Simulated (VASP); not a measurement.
Input of a VASP 6.6.1 run:

Contents of INCAR:

```
SYSTEM = CeO
PREC = Accurate
ENCUT = 520
EDIFF = 1E-6
ISMEAR = 0
SIGMA = 0.05
LREAL = .False.
LASPH = .True.
NELM = 150
ALGO = Normal
ISIF = 2
LWAVE = .False.
LCHARG = .False.
ISPIN = 2
MAGMOM = 1 0
LORBIT = 11
LMAXMIX = 6
GGA = PE
NBANDS = 20
```

The input KPOINTS:

```
regular mesh
0
Gamma
  13 13 13
  0 0 0
```

File POSCAR:

```
CeO
1.0
    0.0000000000      2.4831414422      2.4831414422
    2.4831414422      0.0000000000      2.4831414422
    2.4831414422      2.4831414422      0.0000000000
Ce O
1 1
Direct
    0.0000000000      0.0000000000      0.0000000000
    0.5000000000      0.5000000000      0.5000000000
```

Potentials or basis: VASP PAW PBE potentials, release 64 (Ce, O).

Run with:

```console
$ cat potpaw_PBE.64/Ce/POTCAR potpaw_PBE.64/O/POTCAR > POTCAR
$ mpirun -np 1 vasp_std > vasp.out
```

Predict the net moment.

0.01 μB per cell.

Predict the band gap on the k mesh.

zero (filled and empty bands overlap).

Predict the pressure.

1.6 GPa.

Caveat: the magnetic or orbital state may not be the lowest; spin-orbit coupling is left out, which moves the levels of the heavy elements; semilocal functionals describe open f shells poorly, which spoils levels, moments and volumes. With open d or f shells a metallic result of PBE can be an artefact of self-interaction; +U or a hybrid may open a gap.

Run time: the PBE single point behind this (2 atoms in its input) took 70 s of wall time on one MPI rank of AMD EPYC 9R45 (Zen 5). The host was shared, so the time is rough.
